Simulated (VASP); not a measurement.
# SiSe4 (I-43m) in VASP: single point with PBE

Aim: the single point of SiSe4 with PBE.

Program: VASP 6.6.1. These are calculated values, not measurements. Logs are shortened: lines on timing, memory, paths and dates and some standing lists are left out, and cuts for length are marked.

### 1 The cell of the first run

The structure is cubic, space group I-43m (No. 217). The conventional cell has a = 6.323 Å, b = 6.323 Å, c = 6.323 Å, α = 90.00°, β = 90.00°, γ = 90.00°. Si (site symmetry -43m) has 8 Se at 2.32 to 3.16 Å within 3.2 Å. Within 3.3 Å of Se (site symmetry 3m) lie 2 Si at 2.32 to 3.16 Å and 6 Se at 3.24 Å.

### 2 Single point, PBE

Contents of INCAR:

```
  PREC = Accurate
  ENCUT = 500
  EDIFF = 1E-6
  ISMEAR = 0
  SIGMA = 0.1
  LREAL = False
  LASPH = True
  NELM = 120
  ALGO = Normal
  ISIF = 2
  LWAVE = False
  LCHARG = False
  GGA = PE
  NBANDS = 22
  GGA_COMPAT = False
```

Contents of KPOINTS:

```
Automatic mesh
0
Gamma
  8 8 8
```

Contents of POSCAR:

```
SiSe4
1.0
   -3.1614457038      3.1614457038      3.1614457038
    3.1614457038     -3.1614457038      3.1614457038
    3.1614457038      3.1614457038     -3.1614457038
Si Se
1 4
Direct
    0.0000000000      0.0000000000      0.0000000000
    0.4231208873      0.4231208873      0.4231208873
    0.5768791127      0.0000000000      0.0000000000
    0.0000000000      0.0000000000      0.5768791127
    0.0000000000      0.5768791127      0.0000000000
```

Potentials or basis: VASP PAW PBE potentials, release 64 (Si, Se).

Started as:

```sh
> cat potpaw_PBE.64/Si/POTCAR potpaw_PBE.64/Se/POTCAR > POTCAR
> mpirun -np 1 vasp_std > vasp.out
```

OUTCAR:

```text
PREC = Accurate
   ENCUT = 500
   EDIFF = 1E-6
   ISMEAR = 0
   LREAL = False
   LASPH = True
   NELM = 120
   ISIF = 2
   GGA = PE

 ion  position               nearest neighbor table
   1  0.000  0.000  0.000-   2 2.32   3 2.32   4 2.32   5 2.32
   2  0.423  0.423  0.423-   1 2.32
   3  0.577  0.000  0.000-   1 2.32
   4  0.000  0.000  0.577-   1 2.32
   5  0.000  0.577  0.000-   1 2.32

  LATTYP: Found a body centered cubic cell.
 ALAT       =     6.3228914076

  Lattice vectors:

 A1 = (  -3.1614457038,   3.1614457038,   3.1614457038)
 A2 = (   3.1614457038,  -3.1614457038,   3.1614457038)
 A3 = (   3.1614457038,   3.1614457038,  -3.1614457038)

Analysis of symmetry for initial positions (statically):
=====================================================================
 Subroutine PRICEL returns:
 Original cell was already a primitive cell.

 Routine SETGRP: Setting up the symmetry group for a
 body centered cubic supercell.

 Subroutine GETGRP returns: Found 24 space group operations
 (whereof 24 operations were pure point group operations)
 out of a pool of 48 trial point group operations.

The static configuration has the point symmetry T_d .

Analysis of symmetry for dynamics (positions and initial velocities):
=====================================================================
 Subroutine PRICEL returns:
 Original cell was already a primitive cell.

 Routine SETGRP: Setting up the symmetry group for a
 body centered cubic supercell.

 Subroutine GETGRP returns: Found 24 space group operations
 (whereof 24 operations were pure point group operations)
 out of a pool of 48 trial point group operations.

The dynamic configuration has the point symmetry T_d .

 Subroutine INISYM returns: Found 24 space group operations
 (whereof 24 operations are pure point group operations),
 and found     1 'primitive' translations

----------------------------------------------------------------------------------------

                                     Primitive cell

  volume of cell :     126.3913

  direct lattice vectors                    reciprocal lattice vectors
    -3.161445704  3.161445704  3.161445704     0.000000000  0.158155492  0.158155492
     3.161445704 -3.161445704  3.161445704     0.158155492  0.000000000  0.158155492
     3.161445704  3.161445704 -3.161445704     0.158155492  0.158155492  0.000000000

  length of vectors
     5.475784584  5.475784584  5.475784584     0.223665641  0.223665641  0.223665641

  position of ions in fractional coordinates (direct lattice)
     0.000000000  0.000000000  0.000000000
     0.423120887  0.423120887  0.423120887
     0.576879113  0.000000000  0.000000000
     0.000000000  0.000000000  0.576879113
     0.000000000  0.576879113  0.000000000

  ion indices of the primitive-cell ions
   primitive index   ion index
                 1           1
                 2           2
                 3           3
                 4           4
                 5           5

----------------------------------------------------------------------------------------

 KPOINTS: Automatic mesh

Automatic generation of k-mesh.
 Grid dimensions read from file:
 generate k-points for:    8    8    8

 Generating k-lattice:

  Cartesian coordinates                     Fractional coordinates (reciprocal lattice)
     0.000000000  0.019769436  0.019769436     0.125000000  0.000000000  0.000000000
     0.019769436  0.000000000  0.019769436     0.000000000  0.125000000  0.000000000
     0.019769436  0.019769436  0.000000000     0.000000000  0.000000000  0.125000000

  Length of vectors
     0.027958205  0.027958205  0.027958205

  Shift w.r.t. Gamma in fractional coordinates (k-lattice)
     0.000000000  0.000000000  0.000000000

 Subroutine IBZKPT returns following result:
 ===========================================

 Found     29 irreducible k-points:

 Following reciprocal coordinates:
            Coordinates               Weight
  0.000000  0.000000  0.000000      1.000000
  0.125000  0.000000  0.000000     12.000000
  0.250000  0.000000  0.000000     12.000000
  0.375000  0.000000  0.000000     12.000000
  0.500000  0.000000  0.000000      6.000000
  0.125000  0.125000  0.000000     24.000000
[... 16 lines left out ...]
 -0.250000  0.250000  0.250000      6.000000
 -0.375000  0.375000  0.250000     24.000000
 [... further k-points ...]
   k-points           NKPTS =     29   k-points in BZ     NKDIM =     29   number of bands    NBANDS=     22
   number of dos      NEDOS =    301   number of ions     NIONS =      5
   total plane-waves  NPLWV =  64000
   dimension x,y,z NGX =    40 NGY =   40 NGZ =   40
   dimension x,y,z NGXF=    80 NGYF=   80 NGZF=   80
   ions per type =               1   4
   NGX,Y,Z   is equivalent  to a cutoff of  12.14, 12.14, 12.14 a.u.
   NGXF,Y,Z  is equivalent  to a cutoff of  24.29, 24.29, 24.29 a.u.
 SYSTEM =  unknown system
   PREC   = accura    normal or accurate (medium, high low for compatibility)
   ISTART =      0    job   : 0-new  1-cont  2-samecut
   ICHARG =      2    charge: 1-file 2-atom 10-const
   ISPIN  =      1    spin polarized calculation?
   LNONCOLLINEAR =      F non collinear calculations
   LSORBIT =      F    spin-orbit coupling
   LASPH  =      T    aspherical Exc in radial PAW
   ENCUT  =  500.0 eV  36.75 Ry    6.06 a.u.   9.98  9.98  9.98*2*pi/ulx,y,z
   NELM   =    120;   NELMIN=  2; NELMDL= -5     # of ELM steps
   EDIFF  = 0.1E-05   stopping-criterion for ELM
   LREAL  =      F    real-space projection
   EDIFFG = 0.1E-04   stopping-criterion for IOM
   NSW    =      0    number of steps for IOM
   IBRION =     -1    ionic relax: 0-MD 1-quasi-New 2-CG
   NFREE  =      0    steps in history (QN), initial steepest desc. (CG)
   ISIF   =      2    stress and relaxation
   ISYM   =      2    0-nonsym 1-usesym 2-fastsym
   POTIM  = 0.5000    time-step for ionic-motion
   TEBEG  =    0.0;   TEEND  =   0.0 temperature during run
   PSTRESS=    0.0 pullay stress
   NELECT =      28.0000    total number of electrons
   NUPDOWN=      -1.0000    fix difference up-down
   EMIN   =  10.00;   EMAX   =-10.00  energy-range for DOS
   EFERMI =   0.00;   METHOD = LEGACY
   ISMEAR =     0;   SIGMA  =   0.10  broadening in eV -4-tet -1-fermi 0-gaus
   EFERMI_NEDOS =   21; number of points for ismear=-14 and -15
   IALGO  =     38    algorithm
   IMIX   =      4    mixing-type and parameters
     AMIX     =   0.40;   BMIX     =  1.00
     AMIX_MAG =   1.60;   BMIX_MAG =  1.00
  volume/ion in A,a.u.               =      25.28       170.59
  Fermi-wavevector in a.u.,A,eV,Ry     =   0.990577  1.871920 13.350632  0.981244
  Thomas-Fermi vector in A             =   2.122258
   LORBIT       =      0    0 simple, 1 ext, 2 COOP (PROOUT), +10 PAW based schemes
   GGA     = PE    functional components
   LHFCALC =     F    Hartree Fock is set to
   AEXX    =    0.0000 exact exchange contribution
   IVDW    =     0    specifies the selected vdW correction
   LEPSILON=     F    determine dielectric tensor
   LRPA    =     F    only Hartree local field effects (RPA)
 non-spin polarized calculation
 Gauss-broadening in eV      SIGMA  =   0.10
  energy-cutoff  :      500.00
  volume of cell :      126.39
 maximum number of plane-waves:      3252
   NGX = 19   NGY = 19   NGZ = 19

 number of electron      27.9999995 magnetization

 Free energy of the ion-electron system (eV)
  ---------------------------------------------------
  ext. energy  EPLUGINS =         0.00000000
  ---------------------------------------------------
  free energy    TOTEN  =       -18.33405815 eV

  energy without entropy =      -18.31686984  energy(sigma->0) =      -18.32546399

 E-fermi :   2.9979     XC(G=0):  -9.0864

 val. band max:        2.9926516121   @ k =   0.5000   0.5000   0.1250
 cond. band min:       3.0333420032   @ k =   0.3750   0.0000   0.0000
 fundamental gap:      0.0406903911
 Fermi energy:         2.9978650251

 k-point     1 :       0.0000    0.0000    0.0000
  band No.  band energies     occupation
      1     -11.6731      2.00000
      2      -9.0420      2.00000
      3      -9.0420      2.00000
      4      -9.0420      2.00000
      5      -3.1743      2.00000
      6      -2.3897      2.00000
[... 14 lines left out ...]
     21       9.7595      0.00000
     22       9.7595      0.00000

 k-point     2 :       0.1250    0.0000    0.0000
  band No.  band energies     occupation
      1     -11.5984      2.00000
      2      -9.1402      2.00000
      3      -9.1023      2.00000
      4      -9.0527      2.00000
      5      -3.5709      2.00000
      6      -2.3965      2.00000
[... 14 lines left out ...]
     21       9.1585      0.00000
     22       9.6538      0.00000

 k-point     3 :       0.2500    0.0000    0.0000
  band No.  band energies     occupation
      1     -11.3829      2.00000
      2      -9.4369      2.00000
      3      -9.2253      2.00000
      4      -9.0783      2.00000
      5      -3.9496      2.00000
      6      -2.4057      2.00000
[... 14 lines left out ...]
     21       8.9662      0.00000
     22       9.8271      0.00000

 k-point     4 :       0.3750    0.0000    0.0000
  band No.  band energies     occupation
      1     -11.0651      2.00000
      2      -9.8538      2.00000
      3      -9.3305      2.00000
      4      -9.1035      2.00000
      5      -4.1355      2.00000
      6      -2.4076      2.00000
[... 14 lines left out ...]
     21       9.7593      0.00000
     22       9.8266      0.00000

 k-point     5 :       0.5000    0.0000    0.0000
  band No.  band energies     occupation
      1     -10.8368      2.00000
      2     -10.1259      2.00000
      3      -9.3705      2.00000
      4      -9.1139      2.00000
      5      -4.1879      2.00000
      6      -2.4068      2.00000
[... 417 lines left out ...]
 k-point    22 :       0.2500    0.2500    0.2500
  band No.  band energies     occupation
      1     -10.6651      2.00000
      2      -9.6771      2.00000
      3      -9.6771      2.00000
      4      -9.6771      2.00000
      5      -3.7264      2.00000
      6      -1.2143      2.00000
[... 14 lines left out ...]
     21      11.4095      0.00000
     22      11.4142      0.00000

 k-point    23 :      -0.2500    0.2500    0.2500
  band No.  band energies     occupation
      1     -11.1030      2.00000
      2      -9.5801      2.00000
      3      -9.5801      2.00000
      4      -9.0276      2.00000
      5      -4.4801      2.00000
      6      -1.3823      2.00000
[... 14 lines left out ...]
     21       8.6231      0.00000
     22      10.0182      0.00000

 k-point    24 :      -0.3750    0.3750    0.2500
  band No.  band energies     occupation
      1     -10.7945      2.00000
      2      -9.8409      2.00000
      3      -9.7297      2.00000
      4      -9.0660      2.00000
      5      -4.6165      2.00000
      6      -1.1620      2.00000
[... 14 lines left out ...]
     21       9.2882      0.00000
     22      10.7424      0.00000

 [... further k-points ...]
[... 5 lines left out ...]
  --------------------------------------------------------------------------------------
  -------------------------------------------------------------------------------------
  Total        0.0705728      0.0705728      0.0705728     -0.0000000     -0.0000000      0.0000000
  in kB        0.8946033      0.8946033      0.8946033     -0.0000000     -0.0000000      0.0000000
  external PRESSURE =       0.8946033 kB  Pullay stress =       0.0000000 kB

 VOLUME and BASIS-vectors are now :
 -----------------------------------------------------------------------------
  energy-cutoff  :      500.00
  volume of cell :      126.39
      direct lattice vectors                 reciprocal lattice vectors
    -3.161445704  3.161445704  3.161445704     0.000000000  0.158155492  0.158155492
     3.161445704 -3.161445704  3.161445704     0.158155492  0.000000000  0.158155492
     3.161445704  3.161445704 -3.161445704     0.158155492  0.158155492  0.000000000

 POSITION                                       TOTAL-FORCE (eV/Angst)
 -----------------------------------------------------------------------------------
      0.00000      0.00000      0.00000        -0.000000     -0.000000      0.000000
      1.33767      1.33767      1.33767         0.013806      0.013806      0.013806
     -1.82377      1.82377      1.82377         0.013806     -0.013806     -0.013806
      1.82377      1.82377     -1.82377        -0.013806     -0.013806      0.013806
      1.82377     -1.82377      1.82377        -0.013806      0.013806     -0.013806
 -----------------------------------------------------------------------------------
    total drift:                               -0.000002     -0.000002     -0.000003

  FREE ENERGIE OF THE ION-ELECTRON SYSTEM (eV)
  ---------------------------------------------------
  free  energy   TOTEN  =       -18.3340581498 eV

  energy  without entropy=      -18.3168698375  energy(sigma->0) =      -18.32546399
```

It took 1.7 min on 1 thread of Intel Xeon (Emerald Rapids), shared host; peak memory 0.26 GiB.

Results:

- Free energy: -18.3341 eV
- Pressure: 0.1 GPa
- Largest force: 0.024 eV/Å
- Band gap on the k mesh: zero (bands 14 and 15 overlap by 2.41 eV)

Forces in eV/Å, atoms in the order of the input:
```
Si   0.000  0.000  0.000
Se   0.014  0.014  0.014
Se   0.014 -0.014 -0.014
Se  -0.014 -0.014  0.014
Se  -0.014  0.014 -0.014
```

The gap in the log of VASP goes by the Fermi energy; the results here count the filled bands.